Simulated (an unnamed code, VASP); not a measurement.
# MgCd3Se4: VASP beside the unnamed code

The input INCAR:

```
SYSTEM = MgCd3Se4
  ALGO = Normal
  EDIFF = 1E-7
  EDIFFG = -0.001
  ENCUT = 600
  GGA = PE
  GGA_COMPAT = .False.
  IBRION = 2
  ISIF = 3
  ISMEAR = 0
  LASPH = .True.
  LCHARG = .False.
  LREAL = .False.
  LWAVE = .False.
  NELM = 120
  NELMIN = 4
  NSW = 80
  PREC = Accurate
  SIGMA = 0.01
```

KPOINTS

```
k-points
0
Gamma
  6 6 6
  0 0 0
```

File POSCAR:

```
MgCd3Se4
1.0
   -3.0723596378      3.0723596378      6.1427542005
    3.0723596378     -3.0723596378      6.1427542005
    3.0723596378      3.0723596378     -6.1427542005
Mg Cd Se
1 3 4
Direct
    0.0000000000      0.0000000000      0.0000000000
    0.2500000000      0.7500000000      0.5000000000
    0.7500000000      0.2500000000      0.5000000000
    0.5000000000      0.5000000000      0.0000000000
    0.8781716206      0.3664726272      0.0000000000
    0.3664726272      0.8781716206      0.0000000000
    0.1218283794      0.1218283794      0.4883010066
    0.6335273728      0.6335273728      0.5116989934
```

Input for the unnamed code:

```yaml
crystal:
  lattice:
    - [-3.0723596378, 3.0723596378, 6.1427542005]
    - [3.0723596378, -3.0723596378, 6.1427542005]
    - [3.0723596378, 3.0723596378, -6.1427542005]
  atoms:
    - { symbol: Mg, position: [0.0, 0.0, 0.0] }
    - { symbol: Cd, position: [0.25, 0.75, 0.5] }
    - { symbol: Cd, position: [0.75, 0.25, 0.5] }
    - { symbol: Cd, position: [0.5, 0.5, 0.0] }
    - { symbol: Se, position: [0.8781716206, 0.3664726272, 0.0] }
    - { symbol: Se, position: [0.3664726272, 0.8781716206, 0.0] }
    - { symbol: Se, position: [0.1218283794, 0.1218283794, 0.4883010066] }
    - { symbol: Se, position: [0.6335273728, 0.6335273728, 0.5116989934] }
basis:
  ecutwfc: 420
kpoints:
  mp_grid: { grid: [6, 6, 6] }
hamiltonian:
  xc: pbe
scf:
  occupations: { method: fixed }
output:
  forces: true
  stress: true
  eigenvalues: true
relax:
  adjacent_minimum: "off"
  f_tol: 0.001
  max_steps: 60
  cell: { stress_tol: 0.01 }
```

Alike in both runs: task relaxation of cell and atoms; functional PBE; k mesh 6 × 6 × 6; no spin polarisation.

|  | VASP | unnamed code |
| --- | --- | --- |
| version | VASP 6.6.1 | unnamed code |
| potentials or method | VASP PAW PBE potentials, release 64 (Mg, Cd, Se) | scalar-relativistic, plane waves, PAW |
| plane-wave cutoff (eV) | 600 | 420 |
| occupations | gaussian, width 0.01 eV | fixed |
| valence electrons in the cell | 62 | 134 |

```tsv
	VASP	unnamed code	unnamed code less VASP
gap on the k mesh at the Fermi level, each at its own relaxed structure (eV)	0.98	0.99	+0.008
relaxed volume (Å³/atom)	29.08	28.99	-0.090
relaxed length of the cell vector where the two differ most in proportion (Å)	7.532	7.524	-0.0077
```

VASP's potentials hold 62 valence electrons a cell and the unnamed code's 134, so a difference there can come from the potentials and not from the codes.

Time and hardware:

- unnamed code: 75 s of wall time on 3 threads of an Arm Neoverse V1, started by `dft run input.yaml --threads 3 --pin off --max-ram 7680MiB --backend cpu --events-out ev --progress --plain --runs-dir out`.

Each time is that of a single run on a shared host, so it is rough. The unnamed code's time covers its whole relaxation, of 3 steps. The unnamed code was a development build.
